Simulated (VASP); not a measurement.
Here is a VASP 6.6.1 calculation.

INCAR

```
SYSTEM = HfTa2
PREC = Accurate ; ENCUT = 500
EDIFF = 1E-6 ; ISMEAR = 1
SIGMA = 0.0184 ; LREAL = .FALSE.
LASPH = .TRUE. ; NELM = 120
ALGO = Normal ; ISIF = 2
LWAVE = .FALSE. ; LCHARG = .FALSE.
GGA = PS ; NBANDS = 41
GGA_COMPAT = .FALSE.
```

Contents of KPOINTS:

```
regular mesh
0
G
  4 4 4
  0 0 0
```

The input POSCAR:

```
HfTa2
1.0
    0.0000000000      3.8288930000      3.8288930000
    3.8288930000      0.0000000000      3.8288930000
    3.8288930000      3.8288930000      0.0000000000
Ta Hf
4 2
Direct
    0.6250000000      0.6250000000      0.6250000000
    0.1250000000      0.6250000000      0.6250000000
    0.6250000000      0.6250000000      0.1250000000
    0.6250000000      0.1250000000      0.6250000000
    0.0000000000      0.0000000000      0.0000000000
    0.2500000000      0.2500000000      0.2500000000
```

Potentials or basis: VASP PAW PBE potentials, release 64 (Ta_pv, Hf_pv).

The run is started by

```console
$ cat potpaw_PBE.64/Ta_pv/POTCAR potpaw_PBE.64/Hf_pv/POTCAR > POTCAR
$ mpirun -np 1 vasp_std > vasp.out
```

Question: Estimate the band gap on the k mesh.

Answer: Zero (bands 32 and 33 overlap by 0.80 eV).

Question: What does it give for the pressure?

Answer: 6.4 GPa.

Caveat: the cell stands under pressure; the PAW data sets were made with another functional, which shifts forces and pressure a little; spin-orbit coupling is left out, which moves the levels of the heavy elements.

The PBEsol single point behind this (6 atoms in its input) took 56 s on one MPI rank of Intel Xeon 8481C. The host was shared with other jobs.
